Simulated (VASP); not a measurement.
Runs of VASP 6.6.1 on NdHf. Symmetry: P-6m2, No. 187, hexagonal system. Conventional cell: a = 3.383 Å, b = 3.383 Å, c = 5.592 Å, α = 90.00°, β = 90.00°, γ = 120.00°. Within 4.4 Å of Hf (site symmetry -6m2) lie 6 Hf at 3.38 Å and 6 Nd at 3.41 Å. Nd (site symmetry -6m2) has 6 Nd at 3.38 Å and 6 Hf at 3.41 Å within 4.4 Å. 

```csv
level,cutoff (eV),gap on the mesh (eV),pressure (GPa),moment (μB)
RPBE,600,none,(a),3.76
r2SCAN,800,none,-2.4,3.38
LDA,600,none,-9.9,3.46
revPBE,600,none,(b),3.74
BLYP,600,none,-0.2,3.52
PBEsol,600,none,-7.0,3.73
PBE,600,none,-3.1,3.70
```

Alike in all rows: task single point; potentials or basis VASP PAW PBE potentials, release 64 (Hf_pv, Nd); spin collinear, ferromagnetic start; cell as given; k mesh 5 × 5 × 3; smearing fermi-dirac 0.05 eV.

Q: Estimate the missing entries.

A: (a) -1.0; (b) -1.6.

Caveats: all runs use coarse meshes; the magnetic or orbital state may not be the lowest; spin-orbit coupling is left out, which moves the levels of the heavy elements; semilocal functionals describe open f shells poorly, which spoils levels, moments and volumes; the PAW data sets were made with another functional, which shifts forces and pressure a little (at least some runs).

A k mesh can miss the band edges, and the runs leave out spin-orbit coupling on Hf, Nd.

A gap of «none» marks levels without a gap at the run's occupations.

Wall time of the runs with 2 atoms in the input: LDA single point, 61 s; PBEsol single point, 82 s; revPBE single point, 88 s; PBE single point, 91 s; RPBE single point, 1.7 min; BLYP single point, 2 min; r2SCAN single point, 4.8 min. They ran on one MPI rank of Intel Xeon 8259CL. Launch command: `mpirun -np 1 vasp_std > vasp.out`. Each time covers all that its run computed. The hosts were shared with other jobs, which can slow a run.
